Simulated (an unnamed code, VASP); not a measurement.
## ZnBi3: VASP beside the unnamed code

```xyz
4
Lattice="4.9961 0.0000 0.0000 0.0000 4.9961 0.0000 0.0000 0.0000 4.9961" Properties=species:S:1:pos:R:3 pbc="T T T"
Zn    0.0000    0.0000    0.0000
Bi    0.0000    2.4981    2.4981
Bi    2.4981    0.0000    2.4981
Bi    2.4981    2.4981    0.0000
```

Alike in both runs: task single point; functional PBEsol; k mesh 10 × 10 × 10; occupations gaussian, width 0.1 eV; no spin polarisation.

|  | VASP | unnamed code |
| --- | --- | --- |
| version | VASP 6.6.1 | unnamed code |
| potentials or method | VASP PAW PBE potentials, release 64 (Zn, Bi_d) | scalar-relativistic, plane waves, PAW |
| plane-wave cutoff (eV) | 520 | 420 |
| valence electrons in the cell | 57 | 57 |

```tsv
	VASP	unnamed code	unnamed code less VASP
gap on the k mesh at the Fermi level (eV)	none	none	-
pressure (GPa)	-5.5	-5.4	+0.06
```

VASP's potentials were made for PBE, not for PBEsol. A gap of «none» marks a metal or a gap that the smearing closes.

Neither program's run includes spin-orbit coupling.
